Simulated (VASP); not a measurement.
# Ga16P15 (a cell with a defect) in VASP: single point with PBE

Aim: the single point of Ga16P15 (a cell with a defect) with PBE.

All numbers are computed with VASP 6.6.1; they aren't measurements. Logs are shortened: lines on timing, memory, paths and dates and some standing lists are left out, and cuts for length are marked.

### 1 The cell of the first run

The cell holds a defect, 31 atoms: a = 9.442 Å, b = 9.442 Å, c = 9.442 Å, α = 109.47°, β = 109.47°, γ = 109.47°.

### 2 Single point, PBE

Input file INCAR:

```
SYSTEM = Ga16P15
ALGO = Normal ; EDIFF = 1E-6
ENCUT = 400 ; GGA = PE
GGA_COMPAT = .False. ; ISIF = 2
ISMEAR = -1 ; LASPH = .True.
LCHARG = .True. ; LELF = .True.
LREAL = Auto ; LVHAR = .True.
LWAVE = .False. ; NBANDS = 162
NELECT = 280.0 ; NELM = 120
PREC = Accurate ; SIGMA = 0.01
```

Input file KPOINTS:

```
k-points
0
Gamma
  1 1 1
  0 0 0
```

Input file POSCAR:

```
Ga16P15
1.0
   -5.4516250000      5.4516250000     -5.4516250000
    5.4516250000      5.4516250000      5.4516250000
    5.4516250000     -5.4516250000     -5.4516250000
Ga P
16 15
Direct
   -0.0140079334      0.0130421663     -0.0196262582
   -0.0144513792      0.2291986334      0.7627761447
    0.0157164148      0.4864750418      0.5045938596
    0.0160180680      0.7544266159      0.2369120216
    0.2076569830     -0.0083935524      0.7413502396
    0.2522407539      0.2438030862      0.4943129801
    0.2923945613      0.5331981749      0.2829490290
    0.2522062688      0.7443896086     -0.0062546488
    0.5182322702     -0.0062775778      0.5290057552
    0.4887682113      0.2233399216      0.2409590718
    0.4884776557      0.4905712517     -0.0265000803
    0.5176829844      0.7787123105      0.7442327746
    0.7516538647     -0.0023327907      0.2670261619
    0.7511232889      0.2688966134      0.0180601197
    0.7516400156      0.5177754339      0.7471783184
    0.7545325476      0.7033457914      0.4526032146
   -0.2480837365     -0.0868284227      0.6636974297
    0.0090850893      0.2369467819      0.5195703116
    0.0248620365      0.5124539931      0.2626960769
    0.0091777222      0.7696190585     -0.0126646642
    0.2556836723     -0.0027445028      0.5091037076
    0.2491331484      0.2556449682      0.2445558893
    0.2486130282      0.4942243826      0.0052195446
    0.2551479605      0.7590381767      0.7470808245
    0.4947153372     -0.0197294385      0.2628218192
    0.4773993993      0.2386342604     -0.0111759338
    0.4945879440      0.5127659184      0.7305527251
    0.7514719006      0.0230336826      0.0262639121
    0.7515315158      0.2769127554      0.7722252539
    0.7524290464      0.4720951093      0.4808016876
    0.7524359251      0.7312847087      0.2213043817
```

Potentials or basis: VASP PAW PBE potentials, release 64 (Ga_d, P).

Started as:

```
> cat potpaw_PBE.64/Ga_d/POTCAR potpaw_PBE.64/P/POTCAR > POTCAR
> mpirun -np 1 vasp_gam > vasp.out
```

OUTCAR:

```text
SYSTEM = Ga16P15
   EDIFF = 1E-6
   ENCUT = 400
   GGA = PE
   ISIF = 2
   ISMEAR = -1
   LASPH = .True.
   LREAL = Auto
   NELECT = 280.0
   NELM = 120
   PREC = Accurate

 ion  position               nearest neighbor table
   1  0.986  0.013  0.980-  20 2.40  28 2.42  22 2.43  17 2.65
   2  0.986  0.229  0.763-  18 2.40  29 2.42  23 2.43  17 2.65
   3  0.016  0.486  0.505-  30 2.37  18 2.39  24 2.39  19 2.40
   4  0.016  0.754  0.237-  31 2.37  20 2.39  21 2.39  19 2.40
   5  0.208  0.992  0.741-  21 2.40  24 2.40  26 2.41
   6  0.252  0.244  0.494-  27 2.37  18 2.37  21 2.39  22 2.39
   7  0.292  0.533  0.283-  23 2.39  22 2.39  19 2.40
   8  0.252  0.744  0.994-  20 2.37  25 2.37  24 2.39  23 2.39
   9  0.518  0.994  0.529-  25 2.40  29 2.43  21 2.44  17 2.64
  10  0.489  0.223  0.241-  30 2.37  25 2.39  22 2.39  26 2.40
  11  0.488  0.491  0.973-  31 2.38  27 2.39  23 2.39  26 2.40
  12  0.518  0.779  0.744-  27 2.40  28 2.42  24 2.43  17 2.64
  13  0.752  0.998  0.267-  25 2.36  18 2.36  28 2.36  31 2.41
  14  0.751  0.269  0.018-  29 2.35  28 2.35  26 2.41  19 2.41
  15  0.752  0.518  0.747-  27 2.36  20 2.36  29 2.36  30 2.41
  16  0.755  0.703  0.453-  31 2.28  30 2.28  17 2.31
  17  0.752  0.913  0.664-  16 2.31   9 2.64  12 2.64   2 2.65   1 2.65
  18  0.009  0.237  0.520-  13 2.36   6 2.37   3 2.39   2 2.40
  19  0.025  0.512  0.263-   4 2.40   3 2.40   7 2.40  14 2.41
  20  0.009  0.770  0.987-  15 2.36   8 2.37   4 2.39   1 2.40
  21  0.256  0.997  0.509-   6 2.39   4 2.39   5 2.40   9 2.44
  22  0.249  0.256  0.245-   6 2.39  10 2.39   7 2.39   1 2.43
  23  0.249  0.494  0.005-   8 2.39   7 2.39  11 2.39   2 2.43
  24  0.255  0.759  0.747-   8 2.39   3 2.39   5 2.40  12 2.43
  25  0.495  0.980  0.263-  13 2.36   8 2.37  10 2.39   9 2.40
  26  0.477  0.239  0.989-  11 2.40  10 2.40  14 2.41   5 2.41
  27  0.495  0.513  0.731-  15 2.36   6 2.37  11 2.39  12 2.40
  28  0.751  0.023  0.026-  14 2.35  13 2.36   1 2.42  12 2.42
  29  0.752  0.277  0.772-  14 2.35  15 2.36   2 2.42   9 2.43
  30  0.752  0.472  0.481-  16 2.28   3 2.37  10 2.37  15 2.41
  31  0.752  0.731  0.221-  16 2.28   4 2.37  11 2.38  13 2.41

  LATTYP: Found a body centered cubic cell.
 ALAT       =    10.9032500000

  Lattice vectors:

 A1 = (  -5.4516250000,   5.4516250000,  -5.4516250000)
 A2 = (   5.4516250000,   5.4516250000,   5.4516250000)
 A3 = (   5.4516250000,  -5.4516250000,  -5.4516250000)

Analysis of symmetry for initial positions (statically):
=====================================================================
 Subroutine PRICEL returns:
 Original cell was already a primitive cell.

 Routine SETGRP: Setting up the symmetry group for a
 body centered cubic supercell.

 Subroutine GETGRP returns: Found  1 space group operations
 (whereof  1 operations were pure point group operations)
 out of a pool of 48 trial point group operations.

The static configuration has the point symmetry C_1 .

Analysis of symmetry for dynamics (positions and initial velocities):
=====================================================================
 Subroutine PRICEL returns:
 Original cell was already a primitive cell.

 Routine SETGRP: Setting up the symmetry group for a
 body centered cubic supercell.

 Subroutine GETGRP returns: Found  1 space group operations
 (whereof  1 operations were pure point group operations)
 out of a pool of 48 trial point group operations.

The dynamic configuration has the point symmetry C_1 .

 Subroutine INISYM returns: Found  1 space group operations
 (whereof  1 operations are pure point group operations),
 and found     1 'primitive' translations

----------------------------------------------------------------------------------------

                                     Primitive cell

  volume of cell :     648.0939

  direct lattice vectors                    reciprocal lattice vectors
    -5.451625000  5.451625000 -5.451625000     0.000000000  0.091715773 -0.091715773
     5.451625000  5.451625000  5.451625000     0.091715773  0.091715773  0.000000000
     5.451625000 -5.451625000 -5.451625000     0.091715773  0.000000000 -0.091715773

  length of vectors
     9.442491484  9.442491484  9.442491484     0.129705690  0.129705690  0.129705690

  position of ions in fractional coordinates (direct lattice)
     0.985992067  0.013042166  0.980373742
     0.985548621  0.229198633  0.762776145
     0.015716415  0.486475042  0.504593860
     0.016018068  0.754426616  0.236912022
     0.207656983  0.991606448  0.741350240
     0.252240754  0.243803086  0.494312980
[... 23 lines left out ...]
     0.752429046  0.472095109  0.480801688
     0.752435925  0.731284709  0.221304382

  ion indices of the primitive-cell ions
   primitive index   ion index
                 1           1
                 2           2
                 3           3
                 4           4
                 5           5
                 6           6
[... 23 lines left out ...]
                30          30
                31          31

----------------------------------------------------------------------------------------

 KPOINTS: k-points

Automatic generation of k-mesh.
 Grid dimensions read from file:
 generate k-points for:    1    1    1

 Generating k-lattice:

  Cartesian coordinates                     Fractional coordinates (reciprocal lattice)
     0.000000000  0.091715773 -0.091715773     1.000000000  0.000000000  0.000000000
     0.091715773  0.091715773  0.000000000     0.000000000  1.000000000  0.000000000
     0.091715773  0.000000000 -0.091715773     0.000000000  0.000000000  1.000000000

  Length of vectors
     0.129705690  0.129705690  0.129705690

  Shift w.r.t. Gamma in fractional coordinates (k-lattice)
     0.000000000  0.000000000  0.000000000

 Subroutine IBZKPT returns following result:
 ===========================================

 Found      1 irreducible k-points:

 Following reciprocal coordinates:
            Coordinates               Weight
  0.000000  0.000000  0.000000      1.000000
   k-points           NKPTS =      1   k-points in BZ     NKDIM =      1   number of bands    NBANDS=    162
   number of dos      NEDOS =    301   number of ions     NIONS =     31
   total plane-waves  NPLWV = 262144
   dimension x,y,z NGX =    64 NGY =   64 NGZ =   64
   dimension x,y,z NGXF=   128 NGYF=  128 NGZF=  128
   ions per type =              16  15
   NGX,Y,Z   is equivalent  to a cutoff of  11.27, 11.27, 11.27 a.u.
   NGXF,Y,Z  is equivalent  to a cutoff of  22.54, 22.54, 22.54 a.u.
 SYSTEM =  Ga16P15
   PREC   = accura    normal or accurate (medium, high low for compatibility)
   ISTART =      0    job   : 0-new  1-cont  2-samecut
   ICHARG =      2    charge: 1-file 2-atom 10-const
   ISPIN  =      1    spin polarized calculation?
   LNONCOLLINEAR =      F non collinear calculations
   LSORBIT =      F    spin-orbit coupling
   LASPH  =      T    aspherical Exc in radial PAW
   ENCUT  =  400.0 eV  29.40 Ry    5.42 a.u.  15.40 15.40 15.40*2*pi/ulx,y,z
   NELM   =    120;   NELMIN=  2; NELMDL= -5     # of ELM steps
   EDIFF  = 0.1E-05   stopping-criterion for ELM
   LREAL  =      T    real-space projection
   EDIFFG = 0.1E-04   stopping-criterion for IOM
   NSW    =      0    number of steps for IOM
   IBRION =     -1    ionic relax: 0-MD 1-quasi-New 2-CG
   NFREE  =      0    steps in history (QN), initial steepest desc. (CG)
   ISIF   =      2    stress and relaxation
   ISYM   =      2    0-nonsym 1-usesym 2-fastsym
   POTIM  = 0.5000    time-step for ionic-motion
   TEBEG  =    0.0;   TEEND  =   0.0 temperature during run
   PSTRESS=    0.0 pullay stress
   NELECT =     280.0000    total number of electrons
   NUPDOWN=      -1.0000    fix difference up-down
   EMIN   =  10.00;   EMAX   =-10.00  energy-range for DOS
   EFERMI =   0.00;   METHOD = LEGACY
   ISMEAR =    -1;   SIGMA  =   0.01  broadening in eV -4-tet -1-fermi 0-gaus
   EFERMI_NEDOS =   21; number of points for ismear=-14 and -15
   IALGO  =     38    algorithm
   IMIX   =      4    mixing-type and parameters
     AMIX     =   0.40;   BMIX     =  1.00
     AMIX_MAG =   1.60;   BMIX_MAG =  1.00
  volume/ion in A,a.u.               =      20.91       141.08
  Fermi-wavevector in a.u.,A,eV,Ry     =   1.237604  2.338732 20.839533  1.531662
  Thomas-Fermi vector in A             =   2.372164
   LORBIT       =      0    0 simple, 1 ext, 2 COOP (PROOUT), +10 PAW based schemes
   GGA     = PE    functional components
   LHFCALC =     F    Hartree Fock is set to
   AEXX    =    0.0000 exact exchange contribution
   IVDW    =     0    specifies the selected vdW correction
   LEPSILON=     F    determine dielectric tensor
   LRPA    =     F    only Hartree local field effects (RPA)
 non-spin polarized calculation
  energy-cutoff  :      400.00
  volume of cell :      648.09
 maximum number of plane-waves:      5925
 NGX is ok and might be reduce to    64
   NGX = 31   NGY = 31   NGZ = 31

 number of electron     279.9999986 magnetization

 Free energy of the ion-electron system (eV)
  ---------------------------------------------------
  ext. energy  EPLUGINS =         0.00000000
  ---------------------------------------------------
  free energy    TOTEN  =      -147.58879956 eV

  energy without entropy =     -147.58879907  energy(sigma->0) =     -147.58879932

 E-fermi :   4.2400     XC(G=0):  -9.6654

 val. band max:        4.0999109815   @ k =   0.0000   0.0000   0.0000
 cond. band min:       4.3801330480   @ k =   0.0000   0.0000   0.0000
 fundamental gap:      0.2802220665
 Fermi energy:         4.2400220729

 k-point     1 :       0.0000    0.0000    0.0000
  band No.  band energies     occupation
      1     -10.5244      2.00000
      2     -10.4058      2.00000
      3     -10.4020      2.00000
      4     -10.3977      2.00000
      5     -10.3913      2.00000
      6     -10.3809      2.00000
[... 144 lines left out ...]
    151       6.7820      0.00000
    152       6.9848      0.00000
 [bands above 152 left out]

------------------------ aborting loop because EDIFF is reached ----------------------------------------

  FORCE on cell =-STRESS in cart. coord.  units (eV):
  Direction    XX          YY          ZZ          XY          YZ          ZX
  --------------------------------------------------------------------------------------
  -------------------------------------------------------------------------------------
  Total      -23.9058904    -29.6279731    -29.6380206     -0.1405749     -2.6393565      0.1309763
  in kB      -59.0986543    -73.2444309    -73.2692698     -0.3475204     -6.5248528      0.3237914
  external PRESSURE =     -68.5374516 kB  Pullay stress =       0.0000000 kB

 VOLUME and BASIS-vectors are now :
 -----------------------------------------------------------------------------
  energy-cutoff  :      400.00
  volume of cell :      648.09
      direct lattice vectors                 reciprocal lattice vectors
    -5.451625000  5.451625000 -5.451625000     0.000000000  0.091715773 -0.091715773
     5.451625000  5.451625000  5.451625000     0.091715773  0.091715773  0.000000000
     5.451625000 -5.451625000 -5.451625000     0.091715773  0.000000000 -0.091715773

 POSITION                                       TOTAL-FORCE (eV/Angst)
 -----------------------------------------------------------------------------------
      0.04047      0.10173    -10.64879        -0.005490      0.005753      0.003780
      0.03503      2.46398     -8.28171         0.001355      0.002088     -0.002288
      5.31726     -0.01310     -0.18446         0.002286      0.002600      0.002826
      5.31708      2.90862      2.73397         0.005625      0.001476      0.002841
      8.31536      2.49637      0.23223        -0.009085      0.002486     -0.007385
      2.64881      0.00944     -2.74081        -0.001553     -0.002288     -0.004517
[... 23 lines left out ...]
      1.09288      4.05450     -4.14943         0.002708      0.003639      0.004911
      1.09116      6.88222     -1.32178         0.005779     -0.005468     -0.005263
 -----------------------------------------------------------------------------------
    total drift:                               -0.003308     -0.003548     -0.001352

  FREE ENERGIE OF THE ION-ELECTRON SYSTEM (eV)
  ---------------------------------------------------
  free  energy   TOTEN  =      -147.5887995619 eV

  energy  without entropy=     -147.5887990682  energy(sigma->0) =     -147.58879932
```

Run time: 3.3 min. Hardware: 1 thread of Intel Xeon 8481C, shared host; peak memory 0.55 GiB.

What came out:

- Free energy: -147.5888 eV
- Largest force: 0.030 eV/Å

Forces in eV/Å, atoms in the order of the input:
```
Ga  -0.005  0.006  0.004
Ga   0.001  0.002 -0.002
Ga   0.002  0.003  0.003
Ga   0.006  0.001  0.003
Ga  -0.009  0.002 -0.007
Ga  -0.002 -0.002 -0.005
Ga  -0.005 -0.002 -0.005
Ga  -0.003 -0.008 -0.003
Ga   0.012 -0.003  0.013
Ga   0.006  0.004  0.003
Ga   0.009  0.002  0.001
Ga   0.009 -0.006  0.006
Ga  -0.002  0.000  0.001
Ga  -0.008 -0.001 -0.008
Ga   0.005 -0.003 -0.002
Ga  -0.011  0.000 -0.007
P   -0.028  0.007 -0.005
P   -0.003  0.005  0.004
P    0.004 -0.001  0.003
P   -0.005 -0.005 -0.002
P    0.005 -0.006 -0.001
P    0.007  0.003 -0.001
P    0.005  0.006  0.003
P    0.006  0.006  0.010
P   -0.010  0.004 -0.001
P   -0.002 -0.002  0.002
P   -0.013  0.003 -0.004
P    0.014 -0.008 -0.003
P    0.005 -0.003  0.001
P    0.003  0.004  0.005
P    0.006 -0.005 -0.005
```

Levels at points of the mesh, in eV from the Fermi level:
| k point | band 137 | band 138 | band 139 | band 140 | band 141 | band 142 | band 143 | band 144 |
| --- | --- | --- | --- | --- | --- | --- | --- | --- |
| (0.00, 0.00, 0.00) | -0.83 | -0.61 | -0.39 | -0.14 | 0.14 | 0.91 | 1.23 | 1.51 |

Caveat: the k points lie up to 0.81 Å⁻¹ apart, too coarse for converged energies, forces and pressures; the cell carries a net charge on a neutralising background, which shifts energy and pressure; the cell is charged against a uniform background, so pressure and absolute levels hang on convention.
